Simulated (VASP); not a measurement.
# MgZn3O4 (P-43m) in VASP: a series of runs, part 2 of 2

VASP 6.6.1. Earlier steps stand in the parts before.

## 3. Single point, PBE

This run uses another cell than the first one, of 12.27 Å³/atom.

File INCAR:

```
PREC = Accurate
ENCUT = 520
EDIFF = 1E-6
ISMEAR = 0
SIGMA = 0.02
LREAL = False
LASPH = True
NELM = 60
ALGO = Normal
ISIF = 2
LWAVE = False
LCHARG = False
GGA = PE
NBANDS = 41
```

File KPOINTS:

```
regular mesh
0
Gamma
  6 6 6
```

File POSCAR:

```
MgZn3O4
1.0
    4.6130038743      0.0000000000      0.0000000000
    0.0000000000      4.6130038743      0.0000000000
    0.0000000000      0.0000000000      4.6130038743
Mg Zn O
1 3 4
Direct
    0.0000000000      0.0000000000      0.0000000000
    0.5000000000      0.0000000000      0.5000000000
    0.5000000000      0.5000000000      0.0000000000
    0.0000000000      0.5000000000      0.5000000000
    0.2483186728      0.7516813272      0.7516813272
    0.2483186728      0.2483186728      0.2483186728
    0.7516813272      0.7516813272      0.2483186728
    0.7516813272      0.2483186728      0.7516813272
```

Potentials or basis: VASP PAW PBE potentials, release 64 (Mg, Zn, O).

The run is started by

```
$ cat potpaw_PBE.64/Mg/POTCAR potpaw_PBE.64/Zn/POTCAR potpaw_PBE.64/O/POTCAR > POTCAR
$ mpirun -np 1 vasp_std > vasp.out
```

OUTCAR:

```text
PREC = Accurate
   ENCUT = 520
   EDIFF = 1E-6
   ISMEAR = 0
   LREAL = False
   LASPH = True
   NELM = 60
   ISIF = 2
   GGA = PE

 ion  position               nearest neighbor table
   1  0.000  0.000  0.000-   5 1.98   7 1.98   8 1.98   6 1.98   3 3.26   4 3.26   2 3.26   2 3.26
                             4 3.26   3 3.26   4 3.26   4 3.26   2 3.26   3 3.26   2 3.26   3 3.26
   2  0.500  0.000  0.500-   6 2.00   5 2.00   7 2.00   8 2.00   1 3.26   1 3.26   1 3.26   1 3.26

   3  0.500  0.500  0.000-   6 2.00   5 2.00   8 2.00   7 2.00   1 3.26   1 3.26   1 3.26   1 3.26

   4  0.000  0.500  0.500-   6 2.00   7 2.00   8 2.00   5 2.00   1 3.26   1 3.26   1 3.26   1 3.26

   5  0.248  0.752  0.752-   1 1.98   2 2.00   3 2.00   4 2.00
   6  0.248  0.248  0.248-   1 1.98   2 2.00   3 2.00   4 2.00
   7  0.752  0.752  0.248-   1 1.98   2 2.00   4 2.00   3 2.00
   8  0.752  0.248  0.752-   1 1.98   3 2.00   4 2.00   2 2.00

  LATTYP: Found a simple cubic cell.
 ALAT       =     4.6130038743

  Lattice vectors:

 A1 = (   4.6130038743,   0.0000000000,   0.0000000000)
 A2 = (   0.0000000000,   4.6130038743,   0.0000000000)
 A3 = (   0.0000000000,   0.0000000000,   4.6130038743)

Analysis of symmetry for initial positions (statically):
=====================================================================
 Subroutine PRICEL returns:
 Original cell was already a primitive cell.

 Routine SETGRP: Setting up the symmetry group for a
 simple cubic supercell.

 Subroutine GETGRP returns: Found 24 space group operations
 (whereof 24 operations were pure point group operations)
 out of a pool of 48 trial point group operations.

The static configuration has the point symmetry T_d .

Analysis of symmetry for dynamics (positions and initial velocities):
=====================================================================
 Subroutine PRICEL returns:
[... 139 lines left out ...]
  Thomas-Fermi vector in A             =   2.527152
   LORBIT       =      0    0 simple, 1 ext, 2 COOP (PROOUT), +10 PAW based schemes
   GGA     = PE    functional components
   LHFCALC =     F    Hartree Fock is set to
   AEXX    =    0.0000 exact exchange contribution
   IVDW    =     0    specifies the selected vdW correction
   LEPSILON=     F    determine dielectric tensor
   LRPA    =     F    only Hartree local field effects (RPA)
 non-spin polarized calculation
 Gauss-broadening in eV      SIGMA  =   0.02
  energy-cutoff  :      520.00
  volume of cell :       98.16
 maximum number of plane-waves:      2680
 NGX is ok and might be reduce to    36
   NGX = 17   NGY = 17   NGZ = 17

 number of electron      61.9999962 magnetization

 Free energy of the ion-electron system (eV)
  ---------------------------------------------------
  ext. energy  EPLUGINS =         0.00000000
  ---------------------------------------------------
  free energy    TOTEN  =       -38.52593247 eV

  energy without entropy =      -38.52593247  energy(sigma->0) =      -38.52593247

 E-fermi :   0.9852     XC(G=0): -10.4618

 val. band max:        0.8973672358   @ k =   0.0000   0.0000   0.0000
 cond. band min:       2.1740385417   @ k =   0.0000   0.0000   0.0000
 fundamental gap:      1.2766713059
 Fermi energy:         0.9852414977

 k-point     1 :       0.0000    0.0000    0.0000
  band No.  band energies     occupation
      1     -16.4762      2.00000
      2     -15.6381      2.00000
      3     -15.6381      2.00000
      4     -15.6381      2.00000
      5      -4.5648      2.00000
      6      -4.5648      2.00000
[... 869 lines left out ...]
     40      13.5478      0.00000
     41      13.5478      0.00000

------------------------ aborting loop because EDIFF is reached ----------------------------------------

  FORCE on cell =-STRESS in cart. coord.  units (eV):
  Direction    XX          YY          ZZ          XY          YZ          ZX
  --------------------------------------------------------------------------------------
  -------------------------------------------------------------------------------------
  Total        0.3500954      0.3500954      0.3500954      0.0000000     -0.0000000      0.0000000
  in kB        5.7140701      5.7140701      5.7140701      0.0000000     -0.0000000      0.0000000
  external PRESSURE =       5.7140701 kB  Pullay stress =       0.0000000 kB

 VOLUME and BASIS-vectors are now :
 -----------------------------------------------------------------------------
  energy-cutoff  :      520.00
  volume of cell :       98.16
      direct lattice vectors                 reciprocal lattice vectors
     4.613003874  0.000000000  0.000000000     0.216778487  0.000000000  0.000000000
     0.000000000  4.613003874  0.000000000     0.000000000  0.216778487  0.000000000
     0.000000000  0.000000000  4.613003874     0.000000000  0.000000000  0.216778487

 POSITION                                       TOTAL-FORCE (eV/Angst)
 -----------------------------------------------------------------------------------
      0.00000      0.00000      0.00000        -0.000000     -0.000000     -0.000000
      2.30650      0.00000      2.30650        -0.000000     -0.000000     -0.000000
      2.30650      2.30650      0.00000        -0.000000     -0.000000      0.000000
      0.00000      2.30650      2.30650        -0.000000     -0.000000      0.000000
      1.14549      3.46751      3.46751        -0.037220      0.037220      0.037220
      1.14549      1.14549      1.14549        -0.037220     -0.037220     -0.037220
      3.46751      3.46751      1.14549         0.037220      0.037220     -0.037220
      3.46751      1.14549      3.46751         0.037220     -0.037220      0.037220
 -----------------------------------------------------------------------------------
    total drift:                               -0.000000     -0.000000      0.000000

  FREE ENERGIE OF THE ION-ELECTRON SYSTEM (eV)
  ---------------------------------------------------
  free  energy   TOTEN  =       -38.5259324685 eV

  energy  without entropy=      -38.5259324685  energy(sigma->0) =      -38.52593247
```

stdout:

```text
POSCAR found type information on POSCAR MgZnO
 POSCAR found :  3 types and       8 ions
 scaLAPACK will be used
 LDA part: xc-table for (Slater+PW92), standard interpolation
 POSCAR, INCAR and KPOINTS ok, starting setup
 FFT: planning ... GRIDC
 FFT: planning ... GRID_SOFT
 FFT: planning ... GRID
 WAVECAR not read
 entering main loop
```

Wall time 2.1 min (1 thread of Intel Xeon 8259CL, shared host); peak memory 0.24 GiB.

What came out:

* Free energy: -38.5259 eV
* Pressure: 0.6 GPa
* Largest force: 0.064 eV/Å
* Band gap on the k mesh: 1.28 eV

Forces on the atoms (eV/Å):
```
Mg   0.000  0.000  0.000
Zn   0.000  0.000  0.000
Zn   0.000  0.000  0.000
Zn   0.000  0.000  0.000
O   -0.037  0.037  0.037
O   -0.037 -0.037 -0.037
O    0.037  0.037 -0.037
O    0.037 -0.037  0.037
```

Levels at points of the mesh, in eV from the valence-band top:
```
           k point  band 29  band 30  band 31  band 32  band 33  band 34
(0.00, 0.00, 0.00)     0.00     0.00     0.00     1.28     5.47     5.47
(0.50, 0.00, 0.00)    -1.15    -0.61    -0.61     4.18     4.35     7.27
(0.50, 0.50, 0.00)    -0.72    -0.71    -0.40     5.86     6.01     6.01
(0.50, 0.50, 0.50)    -0.45    -0.45    -0.45     5.64     5.64     5.64
```

## 4. Single point, r2SCAN

This run uses another cell than the first one, of 12.27 Å³/atom.

POSCAR is that of step 3.

File INCAR.step1:

```
SYSTEM = MgZn3O4
ALGO = Normal ; EDIFF = 1E-4
ENCUT = 520 ; GGA = PE
ISMEAR = 0 ; LASPH = .True.
LCHARG = .False. ; LREAL = .False.
LWAVE = .True. ; NBANDS = 41
NELM = 100 ; PREC = Accurate
SIGMA = 0.02
```

File INCAR.step2:

```
SYSTEM = MgZn3O4
ALGO = Normal ; EDIFF = 1E-6
ENCUT = 520 ; ISIF = 2
ISMEAR = 0 ; ISTART = 1
LASPH = .True. ; LCHARG = .True.
LELF = .True. ; LMIXTAU = .True.
LREAL = .False. ; LVHAR = .True.
LWAVE = .False. ; METAGGA = R2SCAN
NBANDS = 41 ; NELM = 100
PREC = Accurate ; SIGMA = 0.02
```

File KPOINTS:

```
k-points
0
Gamma
  6 6 6
  0 0 0
```

Potentials or basis: VASP PAW PBE potentials, release 64 (Mg, Zn, O).

The run is started by

```
$ cat potpaw_PBE.64/Mg/POTCAR potpaw_PBE.64/Zn/POTCAR potpaw_PBE.64/O/POTCAR > POTCAR
$ cp INCAR.step1 INCAR
$ mpirun -np 1 vasp_std > vasp.out
$ cp INCAR.step2 INCAR
$ mpirun -np 1 vasp_std > vasp.out
```

OUTCAR:

```text
SYSTEM = MgZn3O4
   EDIFF = 1E-6
   ENCUT = 520
   ISIF = 2
   ISMEAR = 0
   ISTART = 1
   LASPH = .True.
   LREAL = .False.
   METAGGA = R2SCAN
   NELM = 100
   PREC = Accurate

 ion  position               nearest neighbor table
   1  0.000  0.000  0.000-   5 1.98   7 1.98   8 1.98   6 1.98   3 3.26   4 3.26   2 3.26   2 3.26
                             4 3.26   3 3.26   4 3.26   4 3.26   2 3.26   3 3.26   2 3.26   3 3.26
   2  0.500  0.000  0.500-   6 2.00   5 2.00   7 2.00   8 2.00   1 3.26   1 3.26   1 3.26   1 3.26

   3  0.500  0.500  0.000-   6 2.00   5 2.00   8 2.00   7 2.00   1 3.26   1 3.26   1 3.26   1 3.26

   4  0.000  0.500  0.500-   6 2.00   7 2.00   8 2.00   5 2.00   1 3.26   1 3.26   1 3.26   1 3.26

   5  0.248  0.752  0.752-   1 1.98   2 2.00   3 2.00   4 2.00
   6  0.248  0.248  0.248-   1 1.98   2 2.00   3 2.00   4 2.00
   7  0.752  0.752  0.248-   1 1.98   2 2.00   4 2.00   3 2.00
   8  0.752  0.248  0.752-   1 1.98   3 2.00   4 2.00   2 2.00

  LATTYP: Found a simple cubic cell.
 ALAT       =     4.6130038743

  Lattice vectors:

 A1 = (   4.6130038743,   0.0000000000,   0.0000000000)
 A2 = (   0.0000000000,   4.6130038743,   0.0000000000)
[... 192 lines left out ...]
  band No.  band energies     occupation
      1     -17.8237      2.00000
      2     -17.0250      2.00000
      3     -17.0250      2.00000
      4     -17.0250      2.00000
      5      -4.9831      2.00000
      6      -4.9831      2.00000
[... 869 lines left out ...]
     40      13.9509      0.00000
     41      13.9509      0.00000

------------------------ aborting loop because EDIFF is reached ----------------------------------------

  FORCE on cell =-STRESS in cart. coord.  units (eV):
  Direction    XX          YY          ZZ          XY          YZ          ZX
  --------------------------------------------------------------------------------------
  -------------------------------------------------------------------------------------
  Total       -2.9303462     -2.9303462     -2.9303462      0.0000000      0.0000000     -0.0000000
  in kB      -47.8275409    -47.8275409    -47.8275409      0.0000000      0.0000000     -0.0000000
  external PRESSURE =     -47.8275409 kB  Pullay stress =       0.0000000 kB

 VOLUME and BASIS-vectors are now :
 -----------------------------------------------------------------------------
  energy-cutoff  :      520.00
  volume of cell :       98.16
      direct lattice vectors                 reciprocal lattice vectors
     4.613003874  0.000000000  0.000000000     0.216778487  0.000000000  0.000000000
     0.000000000  4.613003874  0.000000000     0.000000000  0.216778487  0.000000000
     0.000000000  0.000000000  4.613003874     0.000000000  0.000000000  0.216778487

 POSITION                                       TOTAL-FORCE (eV/Angst)
 -----------------------------------------------------------------------------------
      0.00000      0.00000      0.00000         0.000000     -0.000000      0.000000
      2.30650      0.00000      2.30650         0.000000     -0.000000     -0.000000
      2.30650      2.30650      0.00000         0.000000     -0.000000      0.000000
      0.00000      2.30650      2.30650         0.000000     -0.000000      0.000000
      1.14549      3.46751      3.46751         0.007347     -0.007347     -0.007347
      1.14549      1.14549      1.14549         0.007347      0.007347      0.007347
      3.46751      3.46751      1.14549        -0.007347     -0.007347      0.007347
      3.46751      1.14549      3.46751        -0.007347      0.007347     -0.007347
 -----------------------------------------------------------------------------------
    total drift:                               -0.000000     -0.000000      0.000000

  FREE ENERGIE OF THE ION-ELECTRON SYSTEM (eV)
  ---------------------------------------------------
  free  energy   TOTEN  =       -70.2930816764 eV

  energy  without entropy=      -70.2930816764  energy(sigma->0) =      -70.29308168
```

It took 5.3 min on 1 thread of Intel Xeon 8259CL, shared host; peak memory 0.26 GiB.

What came out:

```yaml
Free_energy: -70.2931 eV
Pressure: -4.8 GPa
Largest_force: 0.013 eV/Å
Band_gap_on_the_k_mesh: 1.74 eV
```

Forces on the atoms (eV/Å):
```
Mg   0.000  0.000  0.000
Zn   0.000  0.000  0.000
Zn   0.000  0.000  0.000
Zn   0.000  0.000  0.000
O    0.007 -0.007 -0.007
O    0.007  0.007  0.007
O   -0.007 -0.007  0.007
O   -0.007  0.007 -0.007
```

Levels at points of the mesh, in eV from the valence-band top:
```tsv
k point	band 27	band 28	band 29	band 30	band 31	band 32	band 33	band 34	band 35	band 36
(0.00, 0.00, 0.00)	-1.85	-1.85	0.00	0.00	0.00	1.74	5.96	5.96	5.96	9.59
(0.50, 0.00, 0.00)	-1.37	-1.18	-1.18	-0.62	-0.62	4.66	4.86	7.79	7.79	9.73
(0.50, 0.50, 0.00)	-1.63	-0.76	-0.76	-0.72	-0.40	6.43	6.61	6.61	7.55	10.08
(0.50, 0.50, 0.50)	-0.59	-0.59	-0.46	-0.46	-0.46	6.28	6.28	6.28	7.87	8.72
```

Caveat: the cell stands under tension; the PAW data sets were made with another functional, which shifts forces and pressure a little.

## 5. Relaxation of cell and atoms, PBE

File INCAR:

```
SYSTEM = MgZn3O4
PREC     = Accurate       ! precision mode
ENCUT    = 600            ! plane-wave cutoff, eV
EDIFF    = 1E-6           ! SCF threshold, eV
ISMEAR   = 0              ! smearing method
SIGMA    = 0.02           ! smearing width, eV
LREAL    = .False.        ! projectors in reciprocal space
LASPH    = .True.         ! aspherical terms in the spheres
NELM     = 60             ! most SCF steps
ALGO     = Normal         ! electronic algorithm
ISIF     = 3              ! what is computed and relaxed
LWAVE    = .False.        ! write WAVECAR
LCHARG   = .False.        ! write CHGCAR
GGA      = PE             ! functional
IBRION   = 2              ! ionic algorithm
NSW      = 100            ! ionic steps
EDIFFG   = -0.01          ! ionic threshold
```

File KPOINTS:

```
regular mesh
0
Gamma
  6 6 6
  0 0 0
```

File POSCAR:

```
MgZn3O4
1.0
    4.5982569100      0.0000000000      0.0000000000
    0.0000000000      4.5982569100      0.0000000000
    0.0000000000      0.0000000000      4.5982569100
Mg Zn O
1 3 4
Direct
    0.0000000000      0.0000000000      0.0000000000
    0.5000000000      0.0000000000      0.5000000000
    0.5000000000      0.5000000000      0.0000000000
    0.0000000000      0.5000000000      0.5000000000
    0.2500000000      0.7500000000      0.7500000000
    0.2500000000      0.2500000000      0.2500000000
    0.7500000000      0.7500000000      0.2500000000
    0.7500000000      0.2500000000      0.7500000000
```

The run is started by

```
$ cat potpaw_PBE.64/Mg/POTCAR potpaw_PBE.64/Zn/POTCAR potpaw_PBE.64/O/POTCAR > POTCAR
$ mpirun -np 1 vasp_std > vasp.out
```

Run time: 6.8 min. Hardware: 1 thread of Intel Xeon 8259CL, shared host; peak memory 0.3 GiB.

Results (log left out):

| Property | Result |
| --- | --- |
| Free energy | -38.5336 eV |
| Relaxed volume | 12.32 Å³/atom |
| Relaxed cell | a = 4.619 Å, b = 4.619 Å, c = 4.619 Å, α = 90.00°, β = 90.00°, γ = 90.00° |
| Space group after relaxing (to 0.1 Å) | P-43m (No. 215) |
| Energy gained by relaxing | 2.1 meV/atom |
| Ionic steps | 6 |
| Pressure after relaxing | -0.1 GPa |
| Band gap on the k mesh | 1.27 eV |

Step by step:
```
step  energy change (eV)  largest force (eV/Å)  pressure (GPa)  volume (Å³)
   1              0.0000                0.2795            1.76        97.23
   2             -0.0146                0.0565           -0.82        99.12
   3             -0.0151                0.0911           -0.36        98.82
   4             -0.0151                0.0864           -0.40        98.85
   5             -0.0165                0.0100            0.00        98.56
   6             -0.0166                0.0065           -0.08        98.55
```

Final structure:
```
Mg Zn O
1.0
     4.61897    0.00000    0.00000
     0.00000    4.61897    0.00000
     0.00000    0.00000    4.61897
Mg Zn O
1 3 4
Direct
  0.00000 0.00000 0.00000
  0.50000 0.00000 0.50000
  0.50000 0.50000 0.00000
  0.00000 0.50000 0.50000
  0.24787 0.75213 0.75213
  0.24787 0.24787 0.24787
  0.75213 0.75213 0.24787
  0.75213 0.24787 0.75213
```

Levels at points of the mesh, in eV from the valence-band top:
| k point | band 28 | band 29 | band 30 | band 31 | band 32 | band 33 | band 34 | band 35 |
| --- | --- | --- | --- | --- | --- | --- | --- | --- |
| (0.00, 0.00, 0.00) | -1.81 | 0.00 | 0.00 | 0.00 | 1.27 | 5.47 | 5.47 | 5.47 |
| (0.50, 0.00, 0.00) | -1.14 | -1.14 | -0.61 | -0.61 | 4.17 | 4.35 | 7.27 | 7.27 |
| (0.50, 0.50, 0.00) | -0.72 | -0.72 | -0.71 | -0.39 | 5.84 | 6.00 | 6.00 | 6.97 |
| (0.50, 0.50, 0.50) | -0.57 | -0.45 | -0.45 | -0.45 | 5.62 | 5.62 | 5.62 | 7.23 |

## 6. The runs side by side

```tsv
task	level	cell	k mesh	cutoff (eV)	smearing	gap on the mesh (eV)	pressure (GPa)	largest force (eV/Å)
single point	PBE	a = 4.598 Å, 8 atoms, atomic positions A	4 × 4 × 4	520	gaussian 0.1 eV	1.28	1.9	-
single point	PBE	a = 4.613 Å, 8 atoms, atomic positions B	6 × 6 × 6	520	gaussian 0.02 eV	1.28	0.6	0.06
single point	r2SCAN	a = 4.613 Å, 8 atoms, atomic positions B	6 × 6 × 6	520	gaussian 0.02 eV	1.74	-4.8	0.01
relaxation of cell and atoms	PBE	relaxed from a = 4.598 Å, 8 atoms, atomic positions A	6 × 6 × 6	600	gaussian 0.02 eV	1.27	-0.1	-
```

Alike in all rows: potentials or basis VASP PAW PBE potentials, release 64 (Mg, Zn, O); no spin polarisation.

Caveats: the cell stands under tension (at least some runs); the PAW data sets were made with another functional, which shifts forces and pressure a little (at least some runs).

Total energies depend on the potentials used, so only differences within one code and one set of settings carry meaning.
